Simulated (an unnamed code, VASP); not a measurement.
# AgCl: VASP beside the unnamed code

File INCAR:

```
PREC = Accurate
ENCUT = 520
EDIFF = 1E-6
ISMEAR = -1
SIGMA = 0.01
LREAL = False
LASPH = True
NELM = 100
ALGO = Normal
ISIF = 2
LWAVE = False
LCHARG = False
GGA = PE
NBANDS = 16
```

Contents of KPOINTS:

```
regular mesh
0
Gamma
  9 9 9
```

The input POSCAR:

```
AgCl
1.0
    0.0000000000      2.7731500000      2.7731500000
    2.7731500000      0.0000000000      2.7731500000
    2.7731500000      2.7731500000      0.0000000000
Ag Cl
1 1
Direct
    0.5000000000      0.5000000000      0.5000000000
    0.0000000000      0.0000000000      0.0000000000
```

Input for the unnamed code:

```yaml
crystal:
  lattice:
    - [0.0, 2.77315, 2.77315]
    - [2.77315, 0.0, 2.77315]
    - [2.77315, 2.77315, 0.0]
  atoms:
    - { symbol: Ag, position: [0.5, 0.5, 0.5] }
    - { symbol: Cl, position: [0.0, 0.0, 0.0] }
kpoints:
  mp_grid: { grid: [9, 9, 9] }
  band_path:
    path:
      - [0.0, 0.0, 0.0]
      - [0.5, 0.0, 0.5]
      - [0.625, 0.25, 0.625]
      - [0.375, 0.375, 0.75]
      - [0.0, 0.0, 0.0]
      - [0.5, 0.5, 0.5]
      - [0.5, 0.25, 0.75]
      - [0.5, 0.0, 0.5]
    npoints: 5
scf:
  occupations: { method: fermi_dirac, width: 0.01 }
hamiltonian:
  xc: pbe
  pseudopotentials:
    kind: all_electron
    lapw: { basis_error: 0.0005 }
    relativity: none
output:
  forces: true
  stress: true
  eigenvalues: true
```

Alike in both runs: task single point; functional PBE; k mesh 9 × 9 × 9; occupations fermi-dirac, width 0.01 eV; no spin polarisation.

|  | VASP | unnamed code |
| --- | --- | --- |
| version | VASP 6.6.1 | unnamed code |
| potentials or method | VASP PAW PBE potentials, release 64 (Ag, Cl), cutoff 520 eV | all-electron LAPW, non-relativistic |

|  | VASP | unnamed code | unnamed code less VASP |
| --- | --- | --- | --- |
| gap on the k mesh at the Fermi level (eV) | 0.95 | 1.72 | +0.764 |
| pressure (GPa) | 1.5 | 3.5 | +2.07 |

One of these differences is far larger than is usual between the two programs; its cause wasn't traced. The unnamed code ran all-electron here, and VASP with PAW potentials.

How long it took:

|  | VASP | unnamed code |
| --- | --- | --- |
| wall time | not given | 5.8 s |
| run on | 1 core | 1 thread |
| processor | Intel Xeon Platinum 8488C (Sapphire Rapids) | not recorded |
| launch command | `mpirun -np 1 vasp_std > vasp.out` | `dft run input.yaml --threads 1 --pin off --max-ram 2048MiB --backend cpu --events-out ev --progress --plain --runs-dir out` |

Each time is that of a single run on a shared host, so it is rough. A run may also have computed things that aren't shown. The unnamed code was a development build.
